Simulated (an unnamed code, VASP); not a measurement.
**One calculation of LiH, two programs**

Contents of INCAR:

```
ALGO     = Normal         # electronic algorithm
EDIFF    = 1E-6           # SCF threshold, eV
ENCUT    = 750            # plane-wave cutoff, eV
GGA      = PS             # functional
GGA_COMPAT= F            
ISIF     = 2              # what is computed and relaxed
ISMEAR   = 0              # smearing method
ISYM     = 0            
LASPH    = T              # aspherical terms in the spheres
LCHARG   = F              # write CHGCAR
LREAL    = F              # projectors in reciprocal space
LWAVE    = F              # write WAVECAR
NBANDS   = 9              # bands
NELM     = 120            # most SCF steps
PREC     = Accurate       # precision mode
SIGMA    = 0.01           # smearing width, eV
```

KPOINTS

```
k-points
0
Gamma
  8 8 8
```

Contents of POSCAR:

```
LiH
1.0
    0.0000000000      2.1451220099      2.1451220099
    2.1451220099      0.0000000000      2.1451220099
    2.1451220099      2.1451220099      0.0000000000
Li H
1 1
Direct
    0.0000000000      0.0000000000      0.0000000000
    0.2500000000      0.2500000000      0.2500000000
```

Input for the unnamed code:

```yaml
crystal:
  lattice:
    - [0.0, 2.1451220099, 2.1451220099]
    - [2.1451220099, 0.0, 2.1451220099]
    - [2.1451220099, 2.1451220099, 0.0]
  atoms:
    - { symbol: Li, position: [0.0, 0.0, 0.0] }
    - { symbol: H, position: [0.25, 0.25, 0.25] }
  symmetry: { detect: false }
kpoints:
  mp_grid: { grid: [8, 8, 8] }
hamiltonian:
  xc: pbesol
scf:
  occupations: { method: fixed }
  n_extra_bands: 4
output:
  forces: true
  stress: true
  eigenvalues: true
```

Alike in both runs: task single point; functional PBEsol; k mesh 8 × 8 × 8; no spin polarisation.

|  | VASP | unnamed code |
| --- | --- | --- |
| version | VASP 6.6.1 | unnamed code |
| potentials or method | VASP PAW PBE potentials, release 64 (Li_sv, H) | plane waves |
| plane-wave cutoff (eV) | 750 | 420 |
| occupations | gaussian, width 0.01 eV | fixed |
| valence electrons in the cell | 4 | 4 |

```csv
,VASP,unnamed code,unnamed code less VASP
gap on the k mesh at the Fermi level (eV),3.97,3.98,+0.003
pressure (GPa),-0.7,-0.6,+0.06
```

VASP's potentials were made for PBE, not for PBEsol.

How long it took:

- unnamed code: 1.6 s of wall time on 4 threads of an Arm Neoverse N1, started by `dft run input.yaml --threads 4 --pin off --max-ram 3686MiB --backend cpu --events-out ev --progress --plain --runs-dir out`.

Each time is that of a single run on a shared host, so it is rough. A run may also have computed things that aren't shown. The unnamed code was a development build. These times show the scale of the cost.
